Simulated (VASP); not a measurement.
# Li3GeN (R3m) in VASP: notebook

Li3GeN is run at these levels: PBE; tasks: single point, relaxation of cell and atoms.

Everything below comes from runs of VASP 6.6.1. Logs are shortened: lines on timing, memory, paths and dates and some standing lists are left out, and cuts for length are marked.

**1. The cell of the first run**

It takes space group R3m (No. 160, trigonal). The conventional cell has a = 3.687 Å, b = 3.687 Å, c = 16.024 Å, α = 90.00°, β = 90.00°, γ = 120.00°. Within 2.9 Å of Li (site symmetry 3m) lie 3 N at 2.18 Å and 3 Li at 2.27 Å and 3 Ge at 2.58 Å. Within 2.9 Å of Li (site symmetry 3m) lie 3 N at 2.16 Å and 6 Li at 2.27 to 2.65 Å. Within 2.5 Å of Li (site symmetry 3m) lie 1 N at 1.92 Å. Ge (site symmetry 3m) has 1 N at 1.91 Å and 6 Li at 2.58 to 2.61 Å within 2.7 Å. N (site symmetry 3m) has 1 Ge at 1.91 Å and 7 Li at 1.92 to 2.18 Å within 2.5 Å.

**2. Single point, PBE**

Contents of INCAR:

```
PREC     = Accurate       # precision mode
ENCUT    = 520            # plane-wave cutoff, eV
EDIFF    = 1E-6           # SCF threshold, eV
ISMEAR   = 0              # smearing method
SIGMA    = 0.2            # smearing width, eV
LREAL    = F              # projectors in reciprocal space
LASPH    = T              # aspherical terms in the spheres
NELM     = 100            # most SCF steps
ALGO     = Normal         # electronic algorithm
ISIF     = 2              # what is computed and relaxed
LWAVE    = F              # write WAVECAR
LCHARG   = T              # write CHGCAR
GGA      = PE             # functional
LELF     = T              # ELF
LVHAR    = T            
NBANDS   = 22             # bands
```

Contents of KPOINTS:

```
Automatic mesh
0
Gamma
  5 5 5
```

Contents of POSCAR:

```
Li3GeN
1.0
    1.8433764953      1.0642739158      5.3413004638
   -1.8433764953      1.0642739158      5.3413004638
    0.0000000000     -2.1285478316      5.3413004638
Li Ge N
3 1 1
Direct
    0.6513367141      0.6513367141      0.6513367141
    0.3675570232      0.3675570232      0.3675570232
    0.1325467950      0.1325467950      0.1325467950
    0.8935644240      0.8935644240      0.8935644240
    0.0129950437      0.0129950437      0.0129950437
```

Potentials or basis: VASP PAW PBE potentials, release 64 (Li_sv, Ge_d, N).

Started as:

```bash
> cat potpaw_PBE.64/Li_sv/POTCAR potpaw_PBE.64/Ge_d/POTCAR potpaw_PBE.64/N/POTCAR > POTCAR
> mpirun -np 1 vasp_std > vasp.out
```

OUTCAR:

```text
PREC = Accurate
   ENCUT = 520
   EDIFF = 1E-6
   ISMEAR = 0
   LREAL = F
   LASPH = T
   NELM = 100
   ISIF = 2
   GGA = PE

 ion  position               nearest neighbor table
   1  0.651  0.651  0.651-   5 2.18   5 2.18   5 2.18   2 2.27   2 2.27   2 2.27   4 2.58   4 2.58
                             4 2.58
   2  0.368  0.368  0.368-   5 2.16   5 2.16   5 2.16   1 2.27   1 2.27   1 2.27
   3  0.133  0.133  0.133-   5 1.92   4 2.61   4 2.61   4 2.61
   4  0.894  0.894  0.894-   5 1.91   1 2.58   1 2.58   1 2.58   3 2.61   3 2.61   3 2.61
   5  0.013  0.013  0.013-   4 1.91   3 1.92   2 2.16   2 2.16   2 2.16   1 2.18   1 2.18   1 2.18

  LATTYP: Found a trigonal (rhomboedric) cell.
 ALAT       =     5.7498005631
 COS(alpha) =     0.7944334134

  Lattice vectors:

 A1 = (   1.8433764953,   1.0642739158,   5.3413004638)
 A2 = (  -1.8433764953,   1.0642739158,   5.3413004638)
 A3 = (   0.0000000000,  -2.1285478316,   5.3413004638)

Analysis of symmetry for initial positions (statically):
=====================================================================
 Subroutine PRICEL returns:
 Original cell was already a primitive cell.

 Routine SETGRP: Setting up the symmetry group for a
 trigonal (rhombohedral) supercell.

 Subroutine GETGRP returns: Found  6 space group operations
 (whereof  6 operations were pure point group operations)
 out of a pool of 12 trial point group operations.

The static configuration has the point symmetry C_3v.

Analysis of symmetry for dynamics (positions and initial velocities):
=====================================================================
 Subroutine PRICEL returns:
 Original cell was already a primitive cell.

 Routine SETGRP: Setting up the symmetry group for a
 trigonal (rhombohedral) supercell.

 Subroutine GETGRP returns: Found  6 space group operations
 (whereof  6 operations were pure point group operations)
 out of a pool of 12 trial point group operations.

The dynamic configuration has the point symmetry C_3v.

 Subroutine INISYM returns: Found  6 space group operations
 (whereof  6 operations are pure point group operations),
 and found     1 'primitive' translations

----------------------------------------------------------------------------------------

                                     Primitive cell

  volume of cell :      62.8732

  direct lattice vectors                    reciprocal lattice vectors
     1.843376495  1.064273916  5.341300464     0.271241388  0.156601289  0.062406774
    -1.843376495  1.064273916  5.341300464    -0.271241388  0.156601289  0.062406774
     0.000000000 -2.128547832  5.341300464     0.000000000 -0.313202577  0.062406774

  length of vectors
     5.749800563  5.749800563  5.749800563     0.319359452  0.319359452  0.319359452

  position of ions in fractional coordinates (direct lattice)
     0.651336714  0.651336714  0.651336714
     0.367557023  0.367557023  0.367557023
     0.132546795  0.132546795  0.132546795
     0.893564424  0.893564424  0.893564424
     0.012995044  0.012995044  0.012995044

  ion indices of the primitive-cell ions
   primitive index   ion index
                 1           1
                 2           2
                 3           3
                 4           4
                 5           5

----------------------------------------------------------------------------------------

 KPOINTS: Automatic mesh

Automatic generation of k-mesh.
 Grid dimensions read from file:
 generate k-points for:    5    5    5

 Generating k-lattice:

  Cartesian coordinates                     Fractional coordinates (reciprocal lattice)
     0.054248278  0.031320258  0.012481355     0.200000000  0.000000000  0.000000000
    -0.054248278  0.031320258  0.012481355     0.000000000  0.200000000  0.000000000
     0.000000000 -0.062640515  0.012481355     0.000000000  0.000000000  0.200000000

  Length of vectors
     0.063871890  0.063871890  0.063871890

  Shift w.r.t. Gamma in fractional coordinates (k-lattice)
     0.000000000  0.000000000  0.000000000

 Subroutine IBZKPT returns following result:
 ===========================================

 Found     19 irreducible k-points:

 Following reciprocal coordinates:
            Coordinates               Weight
  0.000000  0.000000  0.000000      1.000000
  0.200000  0.000000  0.000000      6.000000
  0.400000  0.000000 -0.000000      6.000000
  0.200000  0.200000  0.000000      6.000000
  0.400000  0.200000  0.000000     12.000000
 -0.400000  0.200000  0.000000     12.000000
[... 11 lines left out ...]
  0.400000  0.400000  0.400000      2.000000
 -0.400000  0.400000  0.400000      6.000000
   k-points           NKPTS =     19   k-points in BZ     NKDIM =     19   number of bands    NBANDS=     22
   number of dos      NEDOS =    301   number of ions     NIONS =      5
   total plane-waves  NPLWV = 110592
   dimension x,y,z NGX =    48 NGY =   48 NGZ =   48
   dimension x,y,z NGXF=    96 NGYF=   96 NGZF=   96
   ions per type =               3   1   1
   NGX,Y,Z   is equivalent  to a cutoff of  13.88, 13.88, 13.88 a.u.
   NGXF,Y,Z  is equivalent  to a cutoff of  27.76, 27.76, 27.76 a.u.
 SYSTEM =  unknown system
   PREC   = accura    normal or accurate (medium, high low for compatibility)
   ISTART =      0    job   : 0-new  1-cont  2-samecut
   ICHARG =      2    charge: 1-file 2-atom 10-const
   ISPIN  =      1    spin polarized calculation?
   LNONCOLLINEAR =      F non collinear calculations
   LSORBIT =      F    spin-orbit coupling
   LASPH  =      T    aspherical Exc in radial PAW
   ENCUT  =  520.0 eV  38.22 Ry    6.18 a.u.  10.69 10.69 10.69*2*pi/ulx,y,z
   NELM   =    100;   NELMIN=  2; NELMDL= -5     # of ELM steps
   EDIFF  = 0.1E-05   stopping-criterion for ELM
   LREAL  =      F    real-space projection
   EDIFFG = 0.1E-04   stopping-criterion for IOM
   NSW    =      0    number of steps for IOM
   IBRION =     -1    ionic relax: 0-MD 1-quasi-New 2-CG
   NFREE  =      0    steps in history (QN), initial steepest desc. (CG)
   ISIF   =      2    stress and relaxation
   ISYM   =      2    0-nonsym 1-usesym 2-fastsym
   POTIM  = 0.5000    time-step for ionic-motion
   TEBEG  =    0.0;   TEEND  =   0.0 temperature during run
   PSTRESS=    0.0 pullay stress
   NELECT =      28.0000    total number of electrons
   NUPDOWN=      -1.0000    fix difference up-down
   EMIN   =  10.00;   EMAX   =-10.00  energy-range for DOS
   EFERMI =   0.00;   METHOD = LEGACY
   ISMEAR =     0;   SIGMA  =   0.20  broadening in eV -4-tet -1-fermi 0-gaus
   EFERMI_NEDOS =   21; number of points for ismear=-14 and -15
   IALGO  =     38    algorithm
   IMIX   =      4    mixing-type and parameters
     AMIX     =   0.40;   BMIX     =  1.00
     AMIX_MAG =   1.60;   BMIX_MAG =  1.00
  volume/ion in A,a.u.               =      12.57        84.86
  Fermi-wavevector in a.u.,A,eV,Ry     =   1.250179  2.362496 21.265199  1.562948
  Thomas-Fermi vector in A             =   2.384185
   LORBIT       =      0    0 simple, 1 ext, 2 COOP (PROOUT), +10 PAW based schemes
   GGA     = PE    functional components
   LHFCALC =     F    Hartree Fock is set to
   AEXX    =    0.0000 exact exchange contribution
   IVDW    =     0    specifies the selected vdW correction
   LEPSILON=     F    determine dielectric tensor
   LRPA    =     F    only Hartree local field effects (RPA)
 non-spin polarized calculation
 Gauss-broadening in eV      SIGMA  =   0.20
  energy-cutoff  :      520.00
  volume of cell :       62.87
 maximum number of plane-waves:      1705
 NGX is ok and might be reduce to    48

 number of electron      28.0000003 magnetization

 Free energy of the ion-electron system (eV)
  ---------------------------------------------------
  ext. energy  EPLUGINS =         0.00000000
  ---------------------------------------------------
  free energy    TOTEN  =       -20.21031346 eV

  energy without entropy =      -20.18624071  energy(sigma->0) =      -20.19827709

 E-fermi :   4.2938     XC(G=0):  -9.4599

 val. band max:        4.2348883257   @ k =  -0.4000   0.4000   0.0000
 cond. band min:       4.3050701963   @ k =   0.2000   0.2000   0.0000
 fundamental gap:      0.0701818706
 Fermi energy:         4.2938307917

 k-point     1 :       0.0000    0.0000    0.0000
  band No.  band energies     occupation
      1     -42.3659      2.00000
      2     -42.1143      2.00000
      3     -41.9127      2.00000
      4     -20.5154      2.00000
      5     -20.5154      2.00000
      6     -20.5117      2.00000
[... 14 lines left out ...]
     21      11.7586      0.00000
     22      12.0683      0.00000

 k-point     2 :       0.2000    0.0000    0.0000
  band No.  band energies     occupation
      1     -42.3548      2.00000
      2     -42.1238      2.00000
      3     -41.9126      2.00000
      4     -20.5160      2.00000
      5     -20.5111      2.00000
      6     -20.5091      2.00000
[... 14 lines left out ...]
     21      12.4864      0.00000
     22      13.2005      0.00000

 k-point     3 :       0.4000    0.0000   -0.0000
  band No.  band energies     occupation
      1     -42.3346      2.00000
      2     -42.1415      2.00000
      3     -41.9124      2.00000
      4     -20.5175      2.00000
      5     -20.5044      2.00000
      6     -20.5041      2.00000
[... 14 lines left out ...]
     21      12.5257      0.00000
     22      15.0712      0.00000

 k-point     4 :       0.2000    0.2000    0.0000
  band No.  band energies     occupation
      1     -42.3548      2.00000
      2     -42.1238      2.00000
      3     -41.9126      2.00000
      4     -20.5160      2.00000
      5     -20.5111      2.00000
      6     -20.5090      2.00000
[... 14 lines left out ...]
     21      12.0435      0.00000
     22      13.0901      0.00000

 k-point     5 :       0.4000    0.2000    0.0000
  band No.  band energies     occupation
      1     -42.3388      2.00000
      2     -42.1378      2.00000
      3     -41.9125      2.00000
      4     -20.5142      2.00000
      5     -20.5096      2.00000
      6     -20.5041      2.00000
[... 14 lines left out ...]
     21      12.4271      0.00000
     22      13.3210      0.00000

 k-point     6 :      -0.4000    0.2000    0.0000
  band No.  band energies     occupation
      1     -42.3276      2.00000
      2     -42.1477      2.00000
      3     -41.9124      2.00000
      4     -20.5134      2.00000
      5     -20.5053      2.00000
      6     -20.5041      2.00000
[... 14 lines left out ...]
     21      12.9173      0.00000
     22      14.4727      0.00000

 k-point     7 :      -0.2000    0.2000    0.0000
  band No.  band energies     occupation
      1     -42.3387      2.00000
      2     -42.1378      2.00000
      3     -41.9124      2.00000
      4     -20.5142      2.00000
      5     -20.5096      2.00000
      6     -20.5041      2.00000
[... 199 lines left out ...]
      6     -20.5040      2.00000
[... 14 lines left out ...]
     21      12.2347      0.00000
     22      13.2987      0.00000

 k-point    16 :      -0.2000    0.4000    0.2000
  band No.  band energies     occupation
      1     -42.3276      2.00000
      2     -42.1477      2.00000
      3     -41.9124      2.00000
      4     -20.5134      2.00000
      5     -20.5053      2.00000
      6     -20.5041      2.00000
[... 14 lines left out ...]
     21      12.5004      0.00000
     22      13.9863      0.00000

 k-point    17 :      -0.4000   -0.4000    0.2000
  band No.  band energies     occupation
      1     -42.3346      2.00000
      2     -42.1415      2.00000
      3     -41.9124      2.00000
      4     -20.5174      2.00000
      5     -20.5042      2.00000
      6     -20.5041      2.00000
[... 14 lines left out ...]
     21      12.2840      0.00000
     22      13.4927      0.00000

 k-point    18 :       0.4000    0.4000    0.4000
  band No.  band energies     occupation
      1     -42.3658      2.00000
      2     -42.1143      2.00000
      3     -41.9127      2.00000
      4     -20.5154      2.00000
      5     -20.5154      2.00000
      6     -20.5112      2.00000
[... 14 lines left out ...]
     21      12.5246      0.00000
     22      12.5246      0.00000

 k-point    19 :      -0.4000    0.4000    0.4000
  band No.  band energies     occupation
      1     -42.3548      2.00000
      2     -42.1238      2.00000
      3     -41.9126      2.00000
      4     -20.5160      2.00000
      5     -20.5111      2.00000
      6     -20.5087      2.00000
[... 14 lines left out ...]
     21      12.0467      0.00000
     22      12.2800      0.00000

------------------------ aborting loop because EDIFF is reached ----------------------------------------

  FORCE on cell =-STRESS in cart. coord.  units (eV):
  Direction    XX          YY          ZZ          XY          YZ          ZX
  --------------------------------------------------------------------------------------
  -------------------------------------------------------------------------------------
  Total        0.0105432      0.0105432      0.0538118      0.0000000      0.0000000     -0.0000000
  in kB        0.2686700      0.2686700      1.3712678      0.0000000      0.0000000     -0.0000000
  external PRESSURE =       0.6362026 kB  Pullay stress =       0.0000000 kB

 VOLUME and BASIS-vectors are now :
 -----------------------------------------------------------------------------
  energy-cutoff  :      520.00
  volume of cell :       62.87
      direct lattice vectors                 reciprocal lattice vectors
     1.843376495  1.064273916  5.341300464     0.271241388  0.156601289  0.062406774
    -1.843376495  1.064273916  5.341300464    -0.271241388  0.156601289  0.062406774
     0.000000000 -2.128547832  5.341300464     0.000000000 -0.313202577  0.062406774

 POSITION                                       TOTAL-FORCE (eV/Angst)
 -----------------------------------------------------------------------------------
      0.00000      0.00000     10.43696         0.000000     -0.000000      0.057408
      0.00000      0.00000      5.88970         0.000000      0.000000     -0.061429
      0.00000      0.00000      2.12392         0.000000      0.000000      0.035443
      0.00000      0.00000     14.31839         0.000000     -0.000000      0.067591
      0.00000      0.00000      0.20823         0.000000     -0.000000     -0.099012
 -----------------------------------------------------------------------------------
    total drift:                                0.000000     -0.000000     -0.000749

  FREE ENERGIE OF THE ION-ELECTRON SYSTEM (eV)
  ---------------------------------------------------
  free  energy   TOTEN  =       -20.2103134626 eV

  energy  without entropy=      -20.1862407143  energy(sigma->0) =      -20.19827709
```

Run time: 37 s. Hardware: 1 thread of Intel Xeon 6975P-C (Granite Rapids), shared host; peak memory 0.32 GiB.

What came out:

- Free energy: -20.2103 eV
- Largest force: 0.099 eV/Å
- Band gap on the k mesh: zero (bands 14 and 15 overlap by 2.90 eV)

Forces on the atoms (eV/Å):
```
Li   0.000  0.000  0.057
Li   0.000  0.000 -0.061
Li   0.000  0.000  0.035
Ge   0.000  0.000  0.068
N    0.000  0.000 -0.099
```

Caveat: the k points lie up to 0.40 Å⁻¹ apart, too coarse for converged energies and pressures of a metal; the cutoff is under 1.25 times the usual one of these potentials, so pressure, stress and relaxed cells hold a basis-set (Pulay) error.

(Continued in part 2 of 2.)

The gap in the log of VASP goes by the Fermi energy; the results here count the filled bands.